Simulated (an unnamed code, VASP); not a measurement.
**Ir in VASP and in the unnamed code**

```xyz
1
Lattice="0.0000 2.0237 1.7341 2.0237 0.0000 1.7341 2.0237 2.0237 0.0000" Properties=species:S:1:pos:R:3 pbc="T T T"
Ir    0.0000    0.0000    0.0000
```

Alike in both runs: task single point; functional LDA; k mesh 22 × 22 × 22; occupations gaussian, width 0.15 eV; no spin polarisation.

```csv
,VASP,unnamed code
version,VASP 6.6.1,unnamed code
potentials or method,"VASP PAW LDA potentials, release 64 (Ir), cutoff 520 eV","scalar-relativistic, plane waves, PAW"
valence electrons in the cell,9,17
```

```csv
,VASP,unnamed code,unnamed code less VASP
gap on the k mesh at the Fermi level (eV),none,none,-
pressure (GPa),-3.1,-5.3,-2.26
"traceless stress, the component that is largest in VASP (GPa)",30.17,30.34,+0.178
```

LDA's correlation is that of Perdew and Zunger in VASP and of Perdew and Wang (1992) in the unnamed code. A gap of «none» marks a metal or a gap that the smearing closes. VASP's potentials hold 9 valence electrons a cell and the unnamed code's 17, so a difference there can come from the potentials and not from the codes.

Spin-orbit coupling is off throughout.

How long it took:

- unnamed code: 8 s of wall time on 1 thread of an Intel Xeon Platinum 8223CL (Skylake/Cascade Lake), started by `dft run input.yaml --threads 1 --pin off --max-ram 2048MiB --backend cpu --events-out ev --progress --plain --runs-dir out`.

Each time is that of a single run on a shared host, so it is rough. A time includes anything else that the run computed. The unnamed code was a development build.
